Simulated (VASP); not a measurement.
# Ir (Im-3m) in VASP: further runs

Ir is run at these levels: PBEsol; tasks: relaxation of cell and atoms, single point.

Program: VASP 6.6.1. These are calculated values, not measurements. Logs are shortened: lines on timing, memory, paths and dates and some standing lists are left out, and cuts for length are marked.

**1. The cell of the first run**

The structure is cubic, space group Im-3m (No. 229). Conventional cell: a = 3.076 Å, b = 3.076 Å, c = 3.076 Å, α = 90.00°, β = 90.00°, γ = 90.00°. Within 3.5 Å of Ir (site symmetry m-3m) lie 14 Ir at 2.66 to 3.08 Å.

This isn't the form of Ir at room conditions, which is fcc.

**2. Relaxation of cell and atoms, PBEsol**

INCAR

```
SYSTEM = Ir
ALGO = Normal ; EDIFF = 1E-7
EDIFFG = -0.002 ; ENCUT = 500
GGA = PS ; GGA_COMPAT = .False.
IBRION = 2 ; ISIF = 3
ISMEAR = 0 ; LASPH = .True.
LCHARG = .False. ; LREAL = .False.
LWAVE = .False. ; NELM = 120
NELMIN = 4 ; NSW = 100
PREC = Accurate ; SIGMA = 0.1
```

KPOINTS

```
k-points
0
Gamma
  20 20 20
  0 0 0
```

POSCAR

```
Ir
1.0
   -1.5378691421      1.5378691421      1.5378691421
    1.5378691421     -1.5378691421      1.5378691421
    1.5378691421      1.5378691421     -1.5378691421
Ir
1
Direct
    0.0000000000      0.0000000000      0.0000000000
```

Potentials or basis: VASP PAW PBE potentials, release 64 (Ir).

Run with:

```sh
> cat potpaw_PBE.64/Ir/POTCAR > POTCAR
> mpirun -np 1 vasp_std > vasp.out
```

OUTCAR:

```text
SYSTEM = Ir
   EDIFF = 1E-7
   EDIFFG = -0.002
   ENCUT = 500
   GGA = PS
   IBRION = 2
   ISIF = 3
   ISMEAR = 0
   LASPH = .True.
   LREAL = .False.
   NELM = 120
   NELMIN = 4
   NSW = 100
   PREC = Accurate

 ion  position               nearest neighbor table
   1  0.000  0.000  0.000-

  LATTYP: Found a body centered cubic cell.
 ALAT       =     3.0757382842

  Lattice vectors:

 A1 = (  -1.5378691421,   1.5378691421,   1.5378691421)
 A2 = (   1.5378691421,  -1.5378691421,   1.5378691421)
 A3 = (   1.5378691421,   1.5378691421,  -1.5378691421)

Analysis of symmetry for initial positions (statically):
=====================================================================
 Subroutine PRICEL returns:
 Original cell was already a primitive cell.

 Routine SETGRP: Setting up the symmetry group for a
 body centered cubic supercell.

 Subroutine GETGRP returns: Found 48 space group operations
 (whereof 48 operations were pure point group operations)
 out of a pool of 48 trial point group operations.

The static configuration has the point symmetry O_h .

Analysis of symmetry for dynamics (positions and initial velocities):
=====================================================================
 Subroutine PRICEL returns:
 Original cell was already a primitive cell.

 Routine SETGRP: Setting up the symmetry group for a
 body centered cubic supercell.

 Subroutine GETGRP returns: Found 48 space group operations
 (whereof 48 operations were pure point group operations)
 out of a pool of 48 trial point group operations.

The dynamic configuration has the point symmetry O_h .

 Subroutine INISYM returns: Found 48 space group operations
 (whereof 48 operations are pure point group operations),
 and found     1 'primitive' translations

----------------------------------------------------------------------------------------

                                     Primitive cell

  volume of cell :      14.5485

  direct lattice vectors                    reciprocal lattice vectors
    -1.537869142  1.537869142  1.537869142     0.000000000  0.325125192  0.325125192
     1.537869142 -1.537869142  1.537869142     0.325125192  0.000000000  0.325125192
     1.537869142  1.537869142 -1.537869142     0.325125192  0.325125192  0.000000000

  length of vectors
     2.663667490  2.663667490  2.663667490     0.459796456  0.459796456  0.459796456

  position of ions in fractional coordinates (direct lattice)
     0.000000000  0.000000000  0.000000000

  ion indices of the primitive-cell ions
   primitive index   ion index
                 1           1

----------------------------------------------------------------------------------------

 KPOINTS: k-points

Automatic generation of k-mesh.
 Grid dimensions read from file:
 generate k-points for:   20   20   20

 Generating k-lattice:

  Cartesian coordinates                     Fractional coordinates (reciprocal lattice)
     0.000000000  0.016256260  0.016256260     0.050000000  0.000000000  0.000000000
     0.016256260  0.000000000  0.016256260     0.000000000  0.050000000  0.000000000
     0.016256260  0.016256260  0.000000000     0.000000000  0.000000000  0.050000000

  Length of vectors
     0.022989823  0.022989823  0.022989823

  Shift w.r.t. Gamma in fractional coordinates (k-lattice)
     0.000000000  0.000000000  0.000000000

 Subroutine IBZKPT returns following result:
 ===========================================

 Found    256 irreducible k-points:

 Following reciprocal coordinates:
            Coordinates               Weight
  0.000000  0.000000  0.000000      1.000000
  0.050000  0.000000  0.000000     12.000000
  0.100000  0.000000  0.000000     12.000000
  0.150000  0.000000  0.000000     12.000000
  0.200000  0.000000  0.000000     12.000000
  0.250000  0.000000  0.000000     12.000000
[... 16 lines left out ...]
  0.200000  0.100000 -0.000000     48.000000
  0.250000  0.100000  0.000000     48.000000
 [... further k-points ...]
   k-points           NKPTS =    256   k-points in BZ     NKDIM =    256   number of bands    NBANDS=      8
   number of dos      NEDOS =    301   number of ions     NIONS =      1
   total plane-waves  NPLWV =   8000
   dimension x,y,z NGX =    20 NGY =   20 NGZ =   20
   dimension x,y,z NGXF=    40 NGYF=   40 NGZF=   40
   ions per type =               1
   NGX,Y,Z   is equivalent  to a cutoff of  12.48, 12.48, 12.48 a.u.
   NGXF,Y,Z  is equivalent  to a cutoff of  24.96, 24.96, 24.96 a.u.
 SYSTEM =  Ir
   PREC   = accura    normal or accurate (medium, high low for compatibility)
   ISTART =      0    job   : 0-new  1-cont  2-samecut
   ICHARG =      2    charge: 1-file 2-atom 10-const
   ISPIN  =      1    spin polarized calculation?
   LNONCOLLINEAR =      F non collinear calculations
   LSORBIT =      F    spin-orbit coupling
   LASPH  =      T    aspherical Exc in radial PAW
   ENCUT  =  500.0 eV  36.75 Ry    6.06 a.u.   4.86  4.86  4.86*2*pi/ulx,y,z
   NELM   =    120;   NELMIN=  4; NELMDL= -5     # of ELM steps
   EDIFF  = 0.1E-06   stopping-criterion for ELM
   LREAL  =      F    real-space projection
   EDIFFG = -.2E-02   stopping-criterion for IOM
   NSW    =    100    number of steps for IOM
   IBRION =      2    ionic relax: 0-MD 1-quasi-New 2-CG
   NFREE  =      1    steps in history (QN), initial steepest desc. (CG)
   ISIF   =      3    stress and relaxation
   ISYM   =      2    0-nonsym 1-usesym 2-fastsym
   POTIM  = 0.5000    time-step for ionic-motion
   TEBEG  =    0.0;   TEEND  =   0.0 temperature during run
   PSTRESS=    0.0 pullay stress
   NELECT =       9.0000    total number of electrons
   NUPDOWN=      -1.0000    fix difference up-down
   EMIN   =  10.00;   EMAX   =-10.00  energy-range for DOS
   EFERMI =   0.00;   METHOD = LEGACY
   ISMEAR =     0;   SIGMA  =   0.10  broadening in eV -4-tet -1-fermi 0-gaus
   EFERMI_NEDOS =   21; number of points for ismear=-14 and -15
   IALGO  =     38    algorithm
   IMIX   =      4    mixing-type and parameters
     AMIX     =   0.40;   BMIX     =  1.00
     AMIX_MAG =   1.60;   BMIX_MAG =  1.00
  volume/ion in A,a.u.               =      14.55        98.18
  Fermi-wavevector in a.u.,A,eV,Ry     =   1.394921  2.636019 26.474280  1.945805
  Thomas-Fermi vector in A             =   2.518423
   LORBIT       =      0    0 simple, 1 ext, 2 COOP (PROOUT), +10 PAW based schemes
   GGA     = PS    functional components
   LHFCALC =     F    Hartree Fock is set to
   AEXX    =    0.0000 exact exchange contribution
   IVDW    =     0    specifies the selected vdW correction
   LEPSILON=     F    determine dielectric tensor
   LRPA    =     F    only Hartree local field effects (RPA)
 conjugate gradient relaxation of ions
 non-spin polarized calculation
 Gauss-broadening in eV      SIGMA  =   0.10
  energy-cutoff  :      500.00
  volume of cell :       14.55
 maximum number of plane-waves:       382
   NGX =  9   NGY =  9   NGZ =  9

--------------------------------------- Ionic step        1  -------------------------------------------

 number of electron       9.0000000 magnetization

 Free energy of the ion-electron system (eV)
  ---------------------------------------------------
  ext. energy  EPLUGINS =         0.00000000
  ---------------------------------------------------
  free energy    TOTEN  =        -9.14934754 eV

  energy without entropy =       -9.13424553  energy(sigma->0) =       -9.14179653

------------------------ aborting loop because EDIFF is reached ----------------------------------------

  FORCE on cell =-STRESS in cart. coord.  units (eV):
  Direction    XX          YY          ZZ          XY          YZ          ZX
  --------------------------------------------------------------------------------------
  -------------------------------------------------------------------------------------
  Total        0.0920191      0.0920191      0.0920191     -0.0000000      0.0000000      0.0000000
  in kB       10.1337609     10.1337609     10.1337609     -0.0000000      0.0000000      0.0000000
  external PRESSURE =      10.1337609 kB  Pullay stress =       0.0000000 kB

 VOLUME and BASIS-vectors are now :
 -----------------------------------------------------------------------------
  energy-cutoff  :      500.00
  volume of cell :       14.55
      direct lattice vectors                 reciprocal lattice vectors
    -1.537869142  1.537869142  1.537869142     0.000000000  0.325125192  0.325125192
     1.537869142 -1.537869142  1.537869142     0.325125192  0.000000000  0.325125192
     1.537869142  1.537869142 -1.537869142     0.325125192  0.325125192  0.000000000
[... 36 lines left out ...]
 POSITION                                       TOTAL-FORCE (eV/Angst)
 -----------------------------------------------------------------------------------
      0.00000      0.00000      0.00000        -0.000000     -0.000000     -0.000000
 -----------------------------------------------------------------------------------
    total drift:                                0.000000     -0.000000      0.000000

  FREE ENERGIE OF THE ION-ELECTRON SYSTEM (eV)
  ---------------------------------------------------
  free  energy   TOTEN  =        -9.1477828276 eV

  energy  without entropy=       -9.1324259275  energy(sigma->0) =       -9.14010438

--------------------------------------- Ionic step        3  -------------------------------------------

 number of electron       9.0000000 magnetization

 Free energy of the ion-electron system (eV)
  ---------------------------------------------------
  ext. energy  EPLUGINS =         0.00000000
  ---------------------------------------------------
  free energy    TOTEN  =        -9.14947797 eV

  energy without entropy =       -9.13432091  energy(sigma->0) =       -9.14189944

 E-fermi :   9.4967     XC(G=0): -13.9041

 val. band max:        9.4927078039   @ k =   0.4000   0.1000   0.1000
 cond. band min:       9.4986164460   @ k =   0.2500   0.2500   0.1000
 fundamental gap:      0.0059086420
 Fermi energy:         9.4966956401

 k-point     1 :       0.0000    0.0000    0.0000
  band No.  band energies     occupation
      1      -1.1348      2.00000
      2       5.9029      2.00000
      3       5.9029      2.00000
      4       5.9029      2.00000
      5       8.9603      2.00000
      6       8.9603      2.00000
      7      26.4136      0.00000
      8      26.4136      0.00000

 k-point     2 :       0.0500    0.0000    0.0000
  band No.  band energies     occupation
      1      -1.0203      2.00000
      2       5.8496      2.00000
      3       5.9000      2.00000
      4       6.0040      2.00000
      5       8.8851      2.00000
      6       8.9637      2.00000
      7      26.4836      0.00000
      8      26.5730      0.00000
[... 221 lines left out ...]
 k-point    23 :       0.2000    0.1000   -0.0000
  band No.  band energies     occupation
      1       1.4751      2.00000
      2       4.9588      2.00000
      3       5.4450      2.00000
      4       8.2247      2.00000
      5       8.7355      2.00000
      6       9.2777      1.99805
      7      24.9531      0.00000
      8      25.9586      0.00000

 k-point    24 :       0.2500    0.1000    0.0000
  band No.  band energies     occupation
      1       2.0216      2.00000
      2       4.6958      2.00000
      3       5.6572      2.00000
      4       8.3499      2.00000
      5       9.3312      1.98074
      6       9.7317      0.00089
      7      23.0710      0.00000
      8      25.0008      0.00000

 [... further k-points ...]

------------------------ aborting loop because EDIFF is reached ----------------------------------------

  FORCE on cell =-STRESS in cart. coord.  units (eV):
  Direction    XX          YY          ZZ          XY          YZ          ZX
  --------------------------------------------------------------------------------------
  -------------------------------------------------------------------------------------
  Total        0.0004217      0.0004217      0.0004217      0.0000000      0.0000000     -0.0000000
  in kB        0.0463069      0.0463069      0.0463069      0.0000000      0.0000000     -0.0000000
  external PRESSURE =       0.0463069 kB  Pullay stress =       0.0000000 kB

 VOLUME and BASIS-vectors are now :
 -----------------------------------------------------------------------------
  energy-cutoff  :      500.00
  volume of cell :       14.59
      direct lattice vectors                 reciprocal lattice vectors
    -1.539348714  1.539348714  1.539348714     0.000000000  0.324812692  0.324812692
     1.539348714 -1.539348714  1.539348714     0.324812692  0.000000000  0.324812692
     1.539348714  1.539348714 -1.539348714     0.324812692  0.324812692  0.000000000

 POSITION                                       TOTAL-FORCE (eV/Angst)
 -----------------------------------------------------------------------------------
      0.00000      0.00000      0.00000        -0.000000      0.000000     -0.000000
 -----------------------------------------------------------------------------------
    total drift:                                0.000000      0.000000      0.000000

  FREE ENERGIE OF THE ION-ELECTRON SYSTEM (eV)
  ---------------------------------------------------
  free  energy   TOTEN  =        -9.1494779702 eV

  energy  without entropy=       -9.1343209133  energy(sigma->0) =       -9.14189944

 reached required accuracy - stopping structural energy minimisation
```

Run time: 43 s. Hardware: 1 thread of Intel Xeon (Emerald Rapids), shared host; peak memory 0.16 GiB.

What came out:

```
Free energy                           : -9.1495 eV
Relaxed volume                        : 14.59 Å³/atom
Relaxed cell                          : a = 2.666 Å, b = 2.666 Å, c = 2.666 Å, α = 109.47°, β = 109.47°, γ = 109.47°
Space group after relaxing (to 0.1 Å) : Im-3m (No. 229)
Energy gained by relaxing             : 0.1 meV/atom
Ionic steps                           : 3
Pressure after relaxing               : 0.0 GPa
Band gap on the k mesh                : zero (an odd number of electrons rules out a gap without spin polarisation)
```

Step by step:
```csv
step,energy change (eV),largest force (eV/Å),pressure (GPa),volume (Å³)
1,0.0000,0.0000,1.01,14.55
2,0.0016,0.0000,-3.51,14.74
3,-0.0001,0.0000,0.00,14.59
```

Final structure:
```
Ir
1.0
    -1.53935    1.53935    1.53935
     1.53935   -1.53935    1.53935
     1.53935    1.53935   -1.53935
Ir
1
Direct
  0.00000 0.00000 0.00000
```

Caveat: the PAW data sets were made with another functional, which shifts forces and pressure a little; spin-orbit coupling is left out, which moves the levels of the heavy elements.

**3. Single point, PBEsol**

INCAR

```
PREC     = Accurate       # precision mode
ENCUT    = 500            # plane-wave cutoff, eV
EDIFF    = 1E-6           # SCF threshold, eV
ISMEAR   = 0              # smearing method
SIGMA    = 0.1            # smearing width, eV
LREAL    = False          # projectors in reciprocal space
LASPH    = True           # aspherical terms in the spheres
NELM     = 120            # most SCF steps
ALGO     = Normal         # electronic algorithm
ISIF     = 2              # what is computed and relaxed
LWAVE    = False          # write WAVECAR
LCHARG   = False          # write CHGCAR
GGA      = PS             # functional
NBANDS   = 10             # bands
GGA_COMPAT= False
```

KPOINTS

```
Automatic mesh
0
Gamma
  20 20 20
```

POSCAR

```
Ir
1.0
   -1.5380119687      1.5380119687      1.5380119687
    1.5380119687     -1.5380119687      1.5380119687
    1.5380119687      1.5380119687     -1.5380119687
Ir
1
Direct
    0.0000000000      0.0000000000      0.0000000000
```

Potentials or basis: VASP PAW PBE potentials, release 64 (Ir).

Run with:

```sh
> cat potpaw_PBE.64/Ir/POTCAR > POTCAR
> mpirun -np 1 vasp_std > vasp.out
```

Run time: 24 s. Hardware: 1 thread of Intel Xeon 8481C, shared host; peak memory 0.16 GiB.

It converged, with:

```
Free energy            : -9.1494 eV
Pressure               : 0.9 GPa
Band gap on the k mesh : zero (an odd number of electrons rules out a gap without spin polarisation)
```

Levels at points of the mesh, in eV from the Fermi level:
| k point | band 2 | band 3 | band 4 | band 5 | band 6 | band 7 |
| --- | --- | --- | --- | --- | --- | --- |
| (0.00, 0.00, 0.00) | -3.61 | -3.61 | -3.61 | -0.54 | -0.54 | 16.92 |
| (0.50, 0.00, 0.00) | -5.44 | -0.72 | -0.14 | -0.04 | 2.25 | 7.93 |
| (0.50, 0.50, 0.50) | -7.05 | 1.54 | 1.54 | 1.54 | 7.86 | 7.86 |

Caveat: the PAW data sets were made with another functional, which shifts forces and pressure a little; spin-orbit coupling is left out, which moves the levels of the heavy elements.

**4. Single point, PBEsol**

INCAR

```
SYSTEM = Ir
ALGO     = Normal         ! electronic algorithm
EDIFF    = 1E-6           ! SCF threshold, eV
ENCUT    = 500            ! plane-wave cutoff, eV
GGA      = PS             ! functional
GGA_COMPAT= .FALSE.      
ISIF     = 2              ! what is computed and relaxed
ISMEAR   = 0              ! smearing method
LASPH    = .TRUE.         ! aspherical terms in the spheres
LCHARG   = .TRUE.         ! write CHGCAR
LELF     = .TRUE.         ! ELF
LREAL    = .FALSE.        ! projectors in reciprocal space
LVHAR    = .TRUE.       
LWAVE    = .FALSE.        ! write WAVECAR
NBANDS   = 10             ! bands
NELM     = 120            ! most SCF steps
PREC     = Accurate       ! precision mode
SIGMA    = 0.1            ! smearing width, eV
```

KPOINTS

```
k-points
0
G
  10 10 10
  0 0 0
```

POSCAR

```
Ir
1.0
   -1.5378691421      1.5378691421      1.5378691421
    1.5378691421     -1.5378691421      1.5378691421
    1.5378691421      1.5378691421     -1.5378691421
Ir
1
Direct
    0.0000000000      0.0000000000      0.0000000000
```

Run with:

```sh
> cat potpaw_PBE.64/Ir/POTCAR > POTCAR
> mpirun -np 1 vasp_std > vasp.out
```

It took 4.2 s on 1 thread of Intel Xeon 8481C, shared host; peak memory 0.13 GiB.

Results (log left out):

- Free energy: -9.1573 eV
- Pressure: 0.9 GPa
- Band gap on the k mesh: zero (an odd number of electrons rules out a gap without spin polarisation)

Levels at points of the mesh, in eV from the Fermi level:
| k point | band 1 | band 2 | band 3 | band 4 | band 5 | band 6 | band 7 | band 8 | band 9 | band 10 |
| --- | --- | --- | --- | --- | --- | --- | --- | --- | --- | --- |
| (0.00, 0.00, 0.00) | -10.66 | -3.61 | -3.61 | -3.61 | -0.54 | -0.54 | 16.92 | 16.92 | 16.92 | 27.83 |
| (0.50, 0.00, 0.00) | -7.52 | -5.44 | -0.72 | -0.13 | -0.04 | 2.25 | 7.94 | 13.03 | 16.87 | 24.84 |
| (0.50, 0.50, 0.50) | -7.05 | -7.05 | 1.54 | 1.54 | 1.54 | 7.86 | 7.86 | 7.86 | 14.63 | 20.91 |

Caveat: the PAW data sets were made with another functional, which shifts forces and pressure a little; spin-orbit coupling is left out, which moves the levels of the heavy elements.

**5. Summary**

| task | cell | k mesh | gap on the mesh (eV) | pressure (GPa) |
| --- | --- | --- | --- | --- |
| relaxation of cell and atoms | relaxed | 20 × 20 × 20 | none | 0.0 |
| single point | as given | 20 × 20 × 20 | none | 0.9 |
| single point | as given | 10 × 10 × 10 | none | 0.9 |

Alike in all rows: level PBEsol; potentials or basis VASP PAW PBE potentials, release 64 (Ir); no spin polarisation; cutoff (eV) 500; smearing gaussian 0.1 eV.

Caveats: the PAW data sets were made with another functional, which shifts forces and pressure a little; spin-orbit coupling is left out, which moves the levels of the heavy elements.

Absolute energies hang on the potentials; compare differences alone.
